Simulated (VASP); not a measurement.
Here is a VASP 6.6.1 calculation.

File INCAR:

```
SYSTEM = TiCo
ALGO = Normal
EDIFF = 1E-6
ENCUT = 510
GGA = PE
GGA_COMPAT = .FALSE.
ISIF = 2
ISMEAR = -1
ISYM = 0
LASPH = .TRUE.
LCHARG = .FALSE.
LREAL = Auto
LWAVE = .FALSE.
NBANDS = 130
NELM = 120
PREC = Accurate
SIGMA = 0.2396
```

Contents of KPOINTS:

```
Automatic mesh
0
Gamma
  1 1 1
  0.25 0.25 0.25
```

The input POSCAR:

```
TiCo
1.0
    6.2119360000     -0.0237870000      0.0571590000
   -0.0237870000      6.3309150000     -0.1234120000
    0.0571590000     -0.1234120000      6.2827850000
Ti Co
8 8
Direct
   -0.0505037382      0.3370517885      0.8521744702
    0.2526360525      0.5357283626      0.2960755277
    0.1675155940     -0.0570926387      0.1873858583
    0.1462465169      0.2193995772      0.4964372067
    0.4664244839      0.4241760217      0.8230520468
    0.6650572808      0.8615653613      0.2759808740
    0.6540123271      0.7918300024      0.8841396982
    0.7745908021      0.0602420277      0.5693851936
    0.3693400438      0.8414408968      0.5450872179
    0.8388030180      0.6299406969      0.0775159582
    0.9509165126      0.6656817188      0.4227864992
    0.5661233862      0.1859749928      0.2636250483
    0.3605304683      0.1055283467      0.8569430441
    0.8686778881      0.2442142826      0.2115971203
    0.1652764395      0.7168050652      0.9362826057
    0.6881738358      0.4444357924      0.5120623070
```

Potentials or basis: VASP PAW PBE potentials, release 64 (Ti_sv, Co_sv).

Command:

```console
$ cat potpaw_PBE.64/Ti_sv/POTCAR potpaw_PBE.64/Co_sv/POTCAR > POTCAR
$ mpirun -np 1 vasp_std > vasp.out
```

(1) Predict the pressure.

(2) Predict the largest force.

Results:

(1) 0.4 GPa.

(2) 5.827 eV/Å.

Caveat: the k points lie up to 1.01 Å⁻¹ apart, too coarse for converged energies, forces and pressures; atoms lie so close that the PAW spheres overlap strongly, which falsifies energies and pressures; the atoms stand as in a frame of molecular dynamics; the run has no spin polarisation.

The PBE single point behind this (16 atoms in its input) took 4.9 min (wall time) on one MPI rank of AMD EPYC 9R45 (Zen 5). The host was shared with other jobs, which can slow a run.
